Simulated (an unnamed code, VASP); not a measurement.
# One calculation of I, two programs

The input POSCAR:

```
I
1.0
    3.8700618714     -2.3126027455      0.0000000000
    3.8700618714      2.3126027455      0.0000000000
    0.0000000000      0.0000000000      9.8887364343
I
4
Direct
    0.8457316503      0.1542683497      0.1200270611
    0.6542683497      0.3457316503      0.6200270611
    0.1542683497      0.8457316503      0.8799729389
    0.3457316503      0.6542683497      0.3799729389
```

INCAR.step1

```
ALGO = Normal
EDIFF = 1E-5
ENCUT = 550
GGA = PE
GGA_COMPAT = False
ISMEAR = -1
LASPH = True
LCHARG = False
LREAL = False
LWAVE = True
NBANDS = 22
NELM = 120
PREC = Accurate
SIGMA = 0.05
```

File INCAR.step2:

```
ALGO = Normal
EDIFF = 1E-6
ENCUT = 550
GGA_COMPAT = False
ISIF = 2
ISMEAR = -1
ISTART = 1
LASPH = True
LCHARG = False
LMIXTAU = True
LREAL = False
LWAVE = False
METAGGA = R2SCAN
NBANDS = 22
NELM = 120
PREC = Accurate
SIGMA = 0.05
```

Contents of KPOINTS:

```
k-points
0
Gamma
  12 12 5
```

Input for the unnamed code:

```yaml
crystal:
  lattice:
    - [3.8700618714, -2.3126027455, 0.0]
    - [3.8700618714, 2.3126027455, 0.0]
    - [0.0, 0.0, 9.8887364343]
  atoms:
    - { symbol: I, position: [0.8457316503, 0.1542683497, 0.1200270611] }
    - { symbol: I, position: [0.6542683497, 0.3457316503, 0.6200270611] }
    - { symbol: I, position: [0.1542683497, 0.8457316503, 0.8799729389] }
    - { symbol: I, position: [0.3457316503, 0.6542683497, 0.3799729389] }
hamiltonian:
  xc: r2scan
  pseudopotentials:
    kind: paw
    paw:
      I: "pseudopotentials/I.paw"
basis:
  ecutwfc: 500
  fft_grid_basis: typed
kpoints:
  mp_grid: { grid: [12, 12, 5], shift: [0, 0, 0] }
magnetization:
  spin_polarized: false
scf:
  occupations: { method: fermi_dirac, width: 0.05 }
  lower_state_search: "off"
output:
  stress: true
```

Alike in both runs: task single point; functional r2SCAN; k mesh 12 × 12 × 5; occupations fermi-dirac, width 0.05 eV; no spin polarisation.

|  | VASP | unnamed code |
| --- | --- | --- |
| version | VASP 6.6.1 | unnamed code |
| potentials or method | VASP PAW PBE potentials, release 64 (I) | plane waves (500 eV) with PAW, scalar-relativistic |
| plane-wave cutoff (eV) | 550 | 500 |
| valence electrons in the cell | 28 | 68 |

```csv
,VASP,unnamed code,unnamed code less VASP
pressure (GPa),-0.1,0.0,+0.05
"traceless stress, the component that is largest in VASP (GPa)",-0.06,-0.03,+0.027
```

VASP's potentials were made for PBE, not for r2SCAN. VASP's potentials hold 28 valence electrons a cell and the unnamed code's 68, so a difference there can come from the potentials and not from the codes.

Spin-orbit coupling is off throughout.

Run times:

|  | unnamed code | VASP |
| --- | --- | --- |
| wall time | 32 s | not given |
| run on | 2 threads | 1 core |
| processor | Intel Xeon Platinum 8375C (Ice Lake) | Intel Xeon 6975P-C (Granite Rapids) |
| launch command | `dft run input.yaml --threads 2 --pin off --max-ram 5120MiB --backend cpu --events-out ev --progress --plain --runs-dir out` | `mpirun -np 1 vasp_std > vasp.out` |

Each run was timed once on a host shared with other jobs, which can slow it. A run may also have computed things that aren't shown. The unnamed code was a development build.
